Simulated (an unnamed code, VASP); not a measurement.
**One calculation of CoGe3Pd, two programs**

The input INCAR:

```
SYSTEM = CoGe3Pd
PREC = Accurate
ENCUT = 600
EDIFF = 1E-7
ISMEAR = 0
SIGMA = 0.1
LREAL = .False.
LASPH = .True.
NELM = 150
ALGO = Normal
ISIF = 3
LWAVE = .False.
LCHARG = .False.
ISPIN = 2
MAGMOM = 2.13 0 0 0 0
LORBIT = 11
LMAXMIX = 4
GGA = PE
IBRION = 2
NSW = 100
EDIFFG = -0.01
KPAR = 4
```

KPOINTS

```
Automatic mesh
0
Gamma
  8 8 8
  0 0 0
```

POSCAR

```
CoGe3Pd
1.0
    4.6961454902      0.0000000000      0.0000000000
    0.0000000000      4.6961454902      0.0000000000
    0.0000000000      0.0000000000      4.8282783967
Co Ge Pd
1 3 1
Direct
    0.0000000000      0.0000000000      0.5000000000
    0.0000000000      0.5000000000      0.0000000000
    0.5000000000      0.0000000000      0.0000000000
    0.5000000000      0.5000000000      0.5000000000
    0.0000000000      0.0000000000      0.0000000000
```

Input for the unnamed code:

```yaml
crystal:
  lattice:
    - [4.6961454902, 0.0, 0.0]
    - [0.0, 4.6961454902, 0.0]
    - [0.0, 0.0, 4.8282783967]
  atoms:
    - { symbol: Co, position: [0.0, 0.0, 0.5], spin: 2.13 }
    - { symbol: Ge, position: [0.0, 0.5, 0.0] }
    - { symbol: Ge, position: [0.5, 0.0, 0.0] }
    - { symbol: Ge, position: [0.5, 0.5, 0.5] }
    - { symbol: Pd, position: [0.0, 0.0, 0.0] }
basis:
  ecutwfc: 420
kpoints:
  mp_grid: { grid: [8, 8, 8] }
hamiltonian:
  xc: pbe
scf:
  occupations: { method: gaussian, width: 0.1 }
output:
  forces: true
  stress: true
  eigenvalues: true
  populations: true
magnetization:
  spin_polarized: true
relax:
  adjacent_minimum: "off"
  f_tol: 0.01
  max_steps: 80
  cell: { stress_tol: 0.05 }
```

Alike in both runs: task relaxation of cell and atoms; functional PBE; k mesh 8 × 8 × 8; occupations gaussian, width 0.1 eV; collinear spin.

```csv
,VASP,unnamed code
version,VASP 6.6.1,unnamed code
potentials or method,"VASP PAW PBE potentials, release 64 (Co, Ge_d, Pd)","scalar-relativistic, plane waves, PAW"
plane-wave cutoff (eV),600,420
valence electrons in the cell,61,77
```

```csv
,VASP,unnamed code,unnamed code less VASP
"gap on the k mesh at the Fermi level, each at its own relaxed structure (eV)",none,none,-
net moment per atom (μB),0.39,0.39,+0.003
size of the moment on the site where the two differ most (μB),0.05,0.09,+0.034
relaxed volume (Å³/atom),21.34,21.34,0.000
relaxed length of the cell vector where the two differ most in proportion (Å),4.801,4.806,+0.0045
```

Site moments also hang on the region over which each program counts them. A gap of «none» marks a metal or a gap that the smearing closes. VASP's potentials hold 61 valence electrons a cell and the unnamed code's 77, so a difference there can come from the potentials and not from the codes.

Cost of the runs:

|  | unnamed code | VASP |
| --- | --- | --- |
| wall time | 228 s | not given |
| run on | 1 thread | 4 cores (one MPI rank each) |
| processor | Intel Xeon at 2.7 GHz | Intel Xeon Platinum 8259CL (Skylake/Cascade Lake) |
| launch command | `dft run input.yaml --threads 1 --pin off --max-ram 2560MiB --backend cpu --events-out ev --progress --plain --runs-dir out` | `mpirun -np 4 vasp_std > vasp.out` |

Each time is that of a single run on a shared host, so it is rough. The unnamed code's time covers its whole relaxation, of 4 steps. The unnamed code was a development build.
